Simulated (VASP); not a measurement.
Write the native input for VASP 6.6.1 that does the following.

- Task: single point
- Functional: PBEsol
- Potentials or basis: VASP PAW PBE potentials, release 64 (Nb_sv, H)
- Cutoff: 500 eV
- k mesh: 13 × 13 × 13
- Occupations: methfessel-paxton, width 0.15 eV
- Spin: no spin polarisation
- Dipole correction: no
- Further INCAR settings: ALGO = Normal; EDIFF = 1e-06; NBANDS = 14

The structure of NbH2 lies in POSCAR:

```
NbH2
1.0
    0.0000000000      2.2815000000      2.2891050000
    2.2815000000      0.0000000000      2.2891050000
    2.2815000000      2.2815000000      0.0000000000
Nb H
1 2
Direct
    0.0000000000      0.0000000000      0.0000000000
    0.2500000000      0.2500000000      0.2500000000
    0.7500000000      0.7500000000      0.7500000000
```

These files were run (other wordings do the same):

INCAR

```
PREC     = Accurate       # precision mode
ENCUT    = 500            # plane-wave cutoff, eV
EDIFF    = 1E-6           # SCF threshold, eV
ISMEAR   = 1              # smearing method
SIGMA    = 0.15           # smearing width, eV
LREAL    = F              # projectors in reciprocal space
LASPH    = T              # aspherical terms in the spheres
NELM     = 120            # most SCF steps
ALGO     = Normal         # electronic algorithm
ISIF     = 2              # what is computed and relaxed
LWAVE    = F              # write WAVECAR
LCHARG   = F              # write CHGCAR
GGA      = PS             # functional
NBANDS   = 14             # bands
GGA_COMPAT= F
```

KPOINTS

```
regular mesh
0
Gamma
  13 13 13
```

Potentials or basis: VASP PAW PBE potentials, release 64 (Nb_sv, H).

Command:

```sh
$ cat potpaw_PBE.64/Nb_sv/POTCAR potpaw_PBE.64/H/POTCAR > POTCAR
$ mpirun -np 1 vasp_std > vasp.out
```

It gave:

```
Pressure               : -6.4 GPa
Band gap on the k mesh : zero (an odd number of electrons rules out a gap without spin polarisation)
```

Caveat: the cell stands under tension; the PAW data sets were made with another functional, which shifts forces and pressure a little; an odd number of electrons without spin polarisation forces a metal; a magnetic or distorted state may lie lower.

Wall time 63 s on 1 thread of Intel Xeon 8481C, on a shared host, peak memory 0.18 GiB.
